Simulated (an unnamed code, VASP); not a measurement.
# C41O: VASP beside the unnamed code

```
CELL_PARAMETERS angstrom
7.29465 0.00000 0.00000
-3.33177 7.86203 0.00000
0.00000 0.00000 23.58096
ATOMIC_POSITIONS crystal
C 0.25009 0.16670 0.16963
C 0.25009 0.66670 0.16963
C 0.75009 0.16670 0.16963
C 0.75009 0.66670 0.16963
C 0.24991 0.33330 0.16963
C 0.24991 0.83330 0.16963
C 0.74991 0.33330 0.16963
C 0.74991 0.83330 0.16963
C 0.25009 0.41670 0.22189
C 0.25009 0.91670 0.22189
C 0.75009 0.41670 0.22189
C 0.75009 0.91670 0.22189
C 0.24991 0.08330 0.22189
C 0.24991 0.58330 0.22189
C 0.74991 0.08330 0.22189
C 0.74991 0.58330 0.22189
C 0.25001 0.16766 0.27414
C 0.25001 0.66766 0.27414
C 0.75001 0.16766 0.27414
C 0.75001 0.66766 0.27414
C 0.24999 0.33234 0.27414
C 0.24999 0.83234 0.27414
C 0.74999 0.33234 0.27414
C 0.74999 0.83234 0.27414
C 0.25006 0.41832 0.32662
C 0.25006 0.91832 0.32662
C 0.75006 0.41832 0.32662
C 0.75006 0.91832 0.32662
C 0.24994 0.08168 0.32662
C 0.24994 0.58168 0.32662
C 0.74994 0.08168 0.32662
C 0.74994 0.58168 0.32662
C 0.24988 0.17722 0.37450
C 0.24988 0.67722 0.37450
C 0.74988 0.17722 0.37450
C 0.74988 0.67722 0.37450
C 0.25012 0.32278 0.37450
C 0.25012 0.82278 0.37450
C 0.75012 0.32278 0.37450
C 0.75012 0.82278 0.37450
C 0.37488 0.42722 0.55048
O 0.37488 0.42722 0.50172
```

Alike in both runs: task single point; functional PBE; dispersion D3(BJ); k mesh 4 × 4 × 1; occupations gaussian, width 0.05 eV; no spin polarisation.

|  | VASP | unnamed code |
| --- | --- | --- |
| version | VASP 6.6.1 | unnamed code |
| potentials or method | VASP PAW PBE potentials, release 64 (C, O) | scalar-relativistic, plane waves, PAW |
| plane-wave cutoff (eV) | 520 | 420 |
| valence electrons in the cell | 170 | 170 |

```csv
,VASP,unnamed code,unnamed code less VASP
gap on the k mesh at the Fermi level (eV),0.01,0.01,0.000
least direct gap on the mesh (eV),0.03,0.03,+0.004
rms of the force components (eV/Å),1.717,1.732,+0.0145
```

Noted on VASP's run: the standard files for N, O and F lose accuracy on very short bonds.

How long it took:

- unnamed code: 92 s of wall time on 4 threads of an Arm Neoverse N1, started by `dft run input.yaml --threads 4 --pin off --max-ram 12288MiB --backend cpu --events-out ev --progress --plain --runs-dir out`.

Each run was timed once on a host shared with other jobs, which can slow it. A run may also have computed things that aren't shown. The unnamed code was a development build.
